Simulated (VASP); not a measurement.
Write the native input for VASP 6.6.1 that does the following.

- Task: single point
- Functional: PBE
- Potentials or basis: VASP PAW PBE potentials, release 64 (Cs_sv, Cl, H)
- Cutoff: 400 eV
- k mesh: 2 × 2 × 2
- Occupations: gaussian, width 0.02 eV
- Spin: collinear spin
- Starting moments: [0.0, 0.0, 0.0, 0.0, 0.0, 0.0, 0.0, 0.0, 0.0, 0.0, 0.0, 0.0, 0.0, 0.0, 0.0, 0.14, 0.59] μB
- Dipole correction: no
- Further INCAR settings: ALGO = Normal; EDIFF = 1e-06; NBANDS = 82

The structure of Cs8HCl8 (a cell with a defect) lies in POSCAR:

```
Cs8HCl8
1.0
    0.0000000000     -8.4058580770      0.0000000000
    0.0000000000     -4.2029290385     -8.4058580770
    8.4058580770     -4.2029290385      0.0000000000
Cs Cl H
8 8 1
Direct
    0.4831544219      0.0064534756      0.0134449094
    0.9961993675      0.0064841685      0.0135821946
    0.2538658731      0.5015266688     -0.0041346166
    0.7483228294      0.5014883622     -0.0041629301
    0.2464709707     -0.0015132304      0.5090452350
    0.5109532496      0.4952184491      0.4896536394
    0.7453400881     -0.0014845599      0.5090315540
    0.0037104481      0.4951690787      0.4896815961
    0.4996297179      0.2491220980      0.2511094026
   -0.0006744701      0.2502754604      0.2505817944
    0.2481949470      0.7521002546      0.2509289332
    0.7509933480      0.7521777006      0.2452522968
    0.2518118294      0.2439029997      0.7518024861
    0.4964599047      0.7552837488      0.7512664314
    0.7417744795      0.2702100106      0.7455887243
    0.0289163816      0.7072592644      0.7343867745
   -0.1169327975      0.9453012325     -0.2115311707
```

The input as run:

INCAR

```
SYSTEM = Cs8HCl8
PREC = Accurate
ENCUT = 400
EDIFF = 1E-6
ISMEAR = 0
SIGMA = 0.02
LREAL = .FALSE.
LASPH = .TRUE.
NELM = 200
ALGO = Normal
ISIF = 2
LWAVE = .FALSE.
LCHARG = .TRUE.
ISPIN = 2
MAGMOM = 0 0 0 0 0 0 0 0 0 0 0 0 0 0 0 0.14 0.59
LORBIT = 11
GGA = PE
LELF = .TRUE.
LVHAR = .TRUE.
NBANDS = 82
GGA_COMPAT = .FALSE.
```

KPOINTS

```
Automatic mesh
0
G
  2 2 2
  0 0 0
```

Potentials or basis: VASP PAW PBE potentials, release 64 (Cs_sv, Cl, H).

Command:

```console
$ cat potpaw_PBE.64/Cs_sv/POTCAR potpaw_PBE.64/Cl/POTCAR potpaw_PBE.64/H/POTCAR > POTCAR
$ mpirun -np 1 vasp_std > vasp.out
```

It gave:

The pressure is 0.4 GPa and the largest force is 0.049 eV/Å. The band gap on the k mesh is 1.71 eV, the net moment is 1.00 μB per cell and the site moments are Cs +0.01, +0.00 (each value once); Cl +0.00, +0.04, +0.16 (each value once); H +0.28 μB. The valence electrons inside the program's atomic spheres are Cs 6.58; Cl 5.13, 5.14, 5.11 (each value once); H 0.43.

Caveat: the k points lie up to 0.46 Å⁻¹ apart; spin-orbit coupling is left out, which moves the levels of the heavy elements.

It took 23 min on 1 thread of Oxide Virtual Turin-like Processor, on a shared host, peak memory 0.84 GiB.
